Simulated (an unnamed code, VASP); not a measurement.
One calculation of Cu, two programs

File INCAR:

```
SYSTEM = Cu
AGGAC = 1.0
AGGAX = 1.0
ALDAC = 0.0
ALDAX = 1.0
ALGO = Normal
EDIFF = 1E-7
EDIFFG = -0.01
ENCUT = 820
GGA = B5
GGA_COMPAT = .FALSE.
IBRION = 2
ISIF = 3
ISMEAR = -1
LASPH = .TRUE.
LCHARG = .FALSE.
LREAL = .FALSE.
LWAVE = .FALSE.
NELM = 120
NELMIN = 4
NSW = 60
PREC = Accurate
SIGMA = 0.05
```

KPOINTS

```
k-points
0
G
  13 13 13
  0 0 0
```

Contents of POSCAR:

```
Cu
1.0
   -1.4427933200      1.4427933200      1.3760814500
    1.4427933200     -1.4427933200      1.3760814500
    1.4427933200      1.4427933200     -1.3760814500
Cu
1
Direct
    0.0000000000      0.0000000000      0.0000000000
```

The input input.yaml:

```yaml
crystal:
  lattice:
    - [-1.44279332, 1.44279332, 1.37608145]
    - [1.44279332, -1.44279332, 1.37608145]
    - [1.44279332, 1.44279332, -1.37608145]
  atoms:
    - { symbol: Cu, position: [0.0, 0.0, 0.0] }
hamiltonian:
  xc: blyp
  pseudopotentials: { kind: paw }
kpoints:
  mp_grid: { grid: [13, 13, 13] }
scf:
  occupations: { method: fermi_dirac, width: 0.05 }
output:
  forces: true
  stress: true
  eigenvalues: true
relax:
  f_tol: 0.01
  max_steps: 40
  cell: { stress_tol: 0.05 }
```

Alike in both runs: task relaxation of cell and atoms; functional BLYP; k mesh 13 × 13 × 13; occupations fermi-dirac, width 0.05 eV; no spin polarisation.

|  | VASP | unnamed code |
| --- | --- | --- |
| version | VASP 6.6.1 | unnamed code |
| potentials or method | VASP PAW PBE potentials, release 64 (Cu_sv_GW) | unnamed-code PAW |
| plane-wave cutoff (eV) | 820 | 420 |
| valence electrons in the cell | 19 | 19 |

|  | VASP | unnamed code | unnamed code less VASP |
| --- | --- | --- | --- |
| gap on the k mesh at the Fermi level, each at its own relaxed structure (eV) | none | none | - |
| relaxed volume (Å³/atom) | 12.52 | 12.79 | +0.278 |
| relaxed length of the cell vector where the two differ most in proportion (Å) | 2.536 | 2.564 | +0.0276 |

VASP's potentials were made for PBE, not for BLYP. A gap of «none» marks a metal or a gap that the smearing closes.

Noted on the unnamed code's run: the plane-wave basis is chosen anew once the cell has moved, so the energies of steps on either side of that aren't comparable.

How long it took:

- unnamed code: 22 s of wall time on 2 threads of an Arm Neoverse V1, started by `dft run input.yaml --threads 2 --pin off --max-ram 5632MiB --backend cpu --events-out ev --progress --plain --runs-dir out`.

Each run was timed once on a host shared with other jobs, which can slow it. The unnamed code's time covers its whole relaxation, of 15 steps. The unnamed code was a development build.
